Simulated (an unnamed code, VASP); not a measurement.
**Se: VASP beside the unnamed code**

```
Se
1.0
     2.43145    0.00000    0.00000
    -0.81048    2.29240    0.00000
    -0.81048   -1.14620    1.98527
Se
1
Direct
  0.00000 0.00000 0.00000
```

Alike in both runs: task relaxation of cell and atoms; functional RPBE; k mesh 19 × 19 × 19; occupations methfessel-paxton of order 1, width 0.05 eV; no spin polarisation.

|  | VASP | unnamed code |
| --- | --- | --- |
| version | VASP 6.6.1 | unnamed code |
| potentials or method | VASP PAW PBE potentials, release 64 (Se), cutoff 500 eV | plane waves, PAW |
| valence electrons in the cell | 6 | 16 |

|  | VASP | unnamed code | unnamed code less VASP |
| --- | --- | --- | --- |
| relaxed volume (Å³/atom) | 20.92 | 20.92 | +0.001 |
| relaxed length of the cell vector where the two differ most in proportion (Å) | 3.007 | 3.007 | 0.0000 |

VASP's potentials were made for PBE, not for RPBE. VASP's potentials hold 6 valence electrons a cell and the unnamed code's 16, so a difference there can come from the potentials and not from the codes.

Noted on VASP's run: the volume moved by over 15 %.
